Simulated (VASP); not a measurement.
Write the native input for VASP 6.6.1 that does the following.

- Task: single point
- Functional: r2SCAN
- Potentials or basis: VASP PAW PBE potentials, release 64 (B, N)
- Cutoff: 580 eV
- k mesh: 12 × 12 × 1
- Occupations: gaussian, width 0.02 eV
- Spin: no spin polarisation
- Dipole correction: yes
- Further INCAR settings: ALGO = Normal; EDIFF = 1e-06; NBANDS = 11

The system is BN, a slab with vacuum.

```xyz
2
Lattice="2.4570 0.0000 0.0000 -1.2285 2.1278 0.0000 0.0000 0.0000 28.0000" Properties=species:S:1:pos:R:3 pbc="T T T"
B     0.0000    1.4185   14.3570
N     1.2285    0.7093   13.6430
```

These files were run (other wordings do the same):

POSCAR

```
BN
1.0
    2.4570000000      0.0000000000      0.0000000000
   -1.2285000000      2.1278244171      0.0000000000
    0.0000000000      0.0000000000     28.0000000000
B N
1 1
Direct
    0.3333333333      0.6666666667      0.5127500000
    0.6666666667      0.3333333333      0.4872500000
```

INCAR.step1

```
ALGO = Normal ; DIPOL = 0.5 0.5 0.500
EDIFF = 1E-5 ; ENCUT = 580
GGA = PE ; GGA_COMPAT = False
IDIPOL = 3 ; ISMEAR = 0
LASPH = True ; LCHARG = False
LDIPOL = True ; LREAL = False
LWAVE = True ; NBANDS = 11
NELM = 120 ; NELMDL = -8
PREC = Accurate ; SIGMA = 0.02
```

INCAR.step2

```
ALGO = Normal ; DIPOL = 0.5 0.5 0.500
EDIFF = 1E-6 ; ENCUT = 580
GGA_COMPAT = False ; IDIPOL = 3
ISIF = 2 ; ISMEAR = 0
ISTART = 1 ; LASPH = True
LCHARG = True ; LDIPOL = True
LELF = True ; LMIXTAU = True
LREAL = False ; LVACPOTAV = True
LVHAR = True ; LWAVE = False
METAGGA = R2SCAN ; NBANDS = 11
NELM = 120 ; PREC = Accurate
SIGMA = 0.02
```

KPOINTS

```
k-points
0
Gamma
  12 12 1
```

Potentials or basis: VASP PAW PBE potentials, release 64 (B, N).

Command:

```bash
$ cat potpaw_PBE.64/B/POTCAR potpaw_PBE.64/N/POTCAR > POTCAR
$ cp INCAR.step1 INCAR
$ mpirun -np 1 vasp_std > vasp.out
$ cp INCAR.step2 INCAR
$ mpirun -np 1 vasp_std > vasp.out
```

It gave:

- Largest force: 10.395 eV/Å
- Band gap on the k mesh: zero (band 4 reaches -3.36 eV, above the bottom of band 5 at -3.53 eV)

Caveat: the PAW data sets were made with another functional, which shifts forces and pressure a little.

Run time: 2 min on 1 thread of AMD EPYC 9R45 96-Core Processor (Zen 5) (shared host), peak memory 0.28 GiB.
